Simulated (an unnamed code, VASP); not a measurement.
## SiO2 in VASP and in the unnamed code

The input POSCAR:

```
SiO2
1.0
   -4.4720405200      4.4720405200      2.6117703500
    4.4720405200     -4.4720405200      2.6117703500
    4.4720405200      4.4720405200     -2.6117703500
Si O
4 8
Direct
    0.8231114200      0.8231114200      0.6462228400
    0.1768885800      0.8231114200      0.0000000000
    0.8231114200      0.1768885800      0.0000000000
    0.1768885800      0.1768885800      0.3537771600
    0.0000000000      0.7914513400      0.7914513400
    0.2085486600      0.0000000000      0.2085486600
    0.7914513400      0.0000000000      0.7914513400
    0.0000000000      0.2085486600      0.2085486600
    0.0000000000      0.0000000000      0.5000000000
    0.5000000000      0.0000000000      0.0000000000
    0.0000000000      0.5000000000      0.0000000000
    0.5000000000      0.5000000000      0.5000000000
```

Contents of INCAR.step1:

```
PREC = Accurate
ENCUT = 520
ISMEAR = -1
SIGMA = 0.05
LREAL = False
LASPH = True
NELM = 80
NBANDS = 44
GGA = PE
ALGO = Normal
EDIFF = 1E-4
LWAVE = True
LCHARG = False
```

Contents of INCAR.step2:

```
PREC = Accurate
ENCUT = 520
EDIFF = 1E-6
ISMEAR = -1
SIGMA = 0.05
LREAL = False
LASPH = True
NELM = 80
ALGO = Normal
ISIF = 2
LWAVE = False
LCHARG = True
METAGGA = R2SCAN
LMIXTAU = True
LELF = True
LVHAR = True
NBANDS = 44
ISTART = 1
```

KPOINTS

```
Automatic mesh
0
Gamma
  6 6 6
```

input.yaml

```yaml
crystal:
  lattice:
    - [-4.47204052, 4.47204052, 2.61177035]
    - [4.47204052, -4.47204052, 2.61177035]
    - [4.47204052, 4.47204052, -2.61177035]
  atoms:
    - { symbol: Si, position: [0.82311142, 0.82311142, 0.64622284] }
    - { symbol: Si, position: [0.17688858, 0.82311142, 0.0] }
    - { symbol: Si, position: [0.82311142, 0.17688858, 0.0] }
    - { symbol: Si, position: [0.17688858, 0.17688858, 0.35377716] }
    - { symbol: O, position: [0.0, 0.79145134, 0.79145134] }
    - { symbol: O, position: [0.20854866, 0.0, 0.20854866] }
    - { symbol: O, position: [0.79145134, 0.0, 0.79145134] }
    - { symbol: O, position: [0.0, 0.20854866, 0.20854866] }
    - { symbol: O, position: [0.0, 0.0, 0.5] }
    - { symbol: O, position: [0.5, 0.0, 0.0] }
    - { symbol: O, position: [0.0, 0.5, 0.0] }
    - { symbol: O, position: [0.5, 0.5, 0.5] }
hamiltonian:
  xc: r2scan
  pseudopotentials: { kind: paw }
kpoints:
  mp_grid: { grid: [6, 6, 6] }
  band_path:
    path:
      - [[0.0, 0.0, 0.0], [0.0, 0.0, 0.5], [-0.5, 0.5, 0.5], [0.0, 0.0, 0.0], [0.3352704438, 0.3352704438, -0.3352704438], [0.25, 0.25, 0.25], [0.0, 0.5, 0.0], [-0.3352704438, 0.6647295562, 0.3352704438], [-0.5, 0.5, 0.5]]
      - [[0.0, 0.0, 0.5], [0.25, 0.25, 0.25]]
    npoints: 10
scf:
  occupations: { method: fermi_dirac, width: 0.05 }
  n_extra_bands: 30
output:
  forces: true
  stress: true
  eigenvalues: true
  fatbands: false
  write_density: true
  write_potential: true
  elf: true
  volumetric_format: npy
```

Alike in both runs: functional r2SCAN; k mesh 6 × 6 × 6; occupations fermi-dirac, width 0.05 eV; no spin polarisation.

|  | VASP | unnamed code |
| --- | --- | --- |
| version | VASP 6.6.1 | unnamed code |
| potentials or method | VASP PAW PBE potentials, release 64 (Si, O) | unnamed-code PAW |
| plane-wave cutoff (eV) | 520 | 500 |
| valence electrons in the cell | 64 | 64 |
| task | single point | band structure |

VASP gave:

| Property | Result |
| --- | --- |
| gap on the k mesh at the Fermi level (eV) | 6.07 |
| least direct gap on the mesh (eV) | 6.08 |
| pressure (GPa) | 0.2 |
| traceless stress, the component that is largest in VASP (GPa) | 0.15 |
| rms of the force components (eV/Å) | 0.003 |

Q: Which values does the unnamed code return?

A: gap on the k mesh at the Fermi level (eV): 6.08; least direct gap on the mesh (eV): 6.08; pressure (GPa): 0.1; traceless stress, the component that is largest in VASP (GPa): 0.17; rms of the force components (eV/Å): 0.010.

VASP's potentials were made for PBE, not for r2SCAN. Atom by atom the forces differ by 0.011 eV/Å (rms over components). The functional is the same, so the differences come from potentials, cutoffs and numerics.

Time and hardware:

- unnamed code: 27 s of wall time on 4 threads of an Arm Neoverse V2, started by `dft run input.yaml --threads 4 --pin off --max-ram 11264MiB --backend cpu --events-out ev --progress --plain --runs-dir out`.

Each time is that of a single run on a shared host, so it is rough. A run may also have computed things that aren't shown. The unnamed code was a development build.
